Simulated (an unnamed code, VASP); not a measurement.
**Al in VASP and in the unnamed code**

Contents of POSCAR:

```
Al
1.0
    2.3106480760     -4.8196168305      0.0000000000
    2.3106480760      4.8196168305      0.0000000000
    0.0000000000      0.0000000000      4.4598922809
Al
2
Direct
    0.9251243649      0.0748756351      0.2500000000
    0.0748756351      0.9251243649      0.7500000000
```

INCAR.step1

```
ALGO = Normal ; EDIFF = 1E-4
ENCUT = 600 ; GGA = PE
ISMEAR = 0 ; LASPH = True
LCHARG = False ; LREAL = False
LWAVE = True ; NELM = 100
PREC = Accurate ; SIGMA = 0.1
```

The input INCAR.step2:

```
ALGO = Normal ; EDIFF = 1E-7
EDIFFG = -0.0325 ; ENCUT = 600
IBRION = 2 ; ISIF = 3
ISMEAR = 0 ; ISTART = 1
LASPH = True ; LCHARG = False
LMIXTAU = True ; LREAL = False
LWAVE = False ; METAGGA = R2SCAN
NELM = 100 ; NSW = 90
PREC = Accurate ; SIGMA = 0.1
```

File KPOINTS:

```
k-points
0
Gamma
  4 4 4
```

Input for the unnamed code:

```yaml
crystal:
  lattice:
    - [2.310648076, -4.8196168305, 0.0]
    - [2.310648076, 4.8196168305, 0.0]
    - [0.0, 0.0, 4.4598922809]
  atoms:
    - { symbol: Al, position: [0.9251243649, 0.0748756351, 0.25] }
    - { symbol: Al, position: [0.0748756351, 0.9251243649, 0.75] }
basis:
  ecutwfc: 500
kpoints:
  mp_grid: { grid: [4, 4, 4] }
hamiltonian:
  xc: r2scan
scf:
  occupations: { method: gaussian, width: 0.1 }
output:
  forces: true
  stress: true
  eigenvalues: true
relax:
  adjacent_minimum: "off"
  f_tol: 0.0325
  max_steps: 70
  cell: { stress_tol: 0.24 }
```

Alike in both runs: task relaxation of cell and atoms; functional r2SCAN; k mesh 4 × 4 × 4; occupations gaussian, width 0.1 eV; no spin polarisation.

|  | VASP | unnamed code |
| --- | --- | --- |
| version | VASP 6.6.1 | unnamed code |
| potentials or method | VASP PAW PBE potentials, release 64 (Al), cutoff 600 eV | scalar-relativistic, plane waves, PAW |
| valence electrons in the cell | 6 | 6 |

|  | VASP | unnamed code | unnamed code less VASP |
| --- | --- | --- | --- |
| gap on the k mesh at the Fermi level, each at its own relaxed structure (eV) | none | none | - |
| relaxed volume (Å³/atom) | 16.68 | 19.62 | +2.939 |
| relaxed cell length with the largest relative difference (Å) | 4.367 | 3.617 | -0.7500 |

VASP's potentials were made for PBE, not for r2SCAN. A gap of «none» marks a metal or a gap that the smearing closes. One of these differences is far larger than is usual between the two programs; its cause wasn't traced.

The k mesh is coarse, so the values compare programs but aren't converged. Noted on VASP's run: the volume moved by over 15 %.

Run times:

|  | VASP | unnamed code |
| --- | --- | --- |
| wall time | not given | 22 s |
| run on | 1 core | 2 threads |
| processor | Intel Xeon 6975P-C (Granite Rapids) | Arm Neoverse V2 |
| launch command | `mpirun -np 1 vasp_std > vasp.out` | `dft run input.yaml --threads 2 --pin off --max-ram 5120MiB --backend cpu --events-out ev --progress --plain --runs-dir out` |

Each time is that of a single run on a host shared with other jobs, which can slow it. The unnamed code's time covers its whole relaxation, of 13 steps. The unnamed code was a development build.
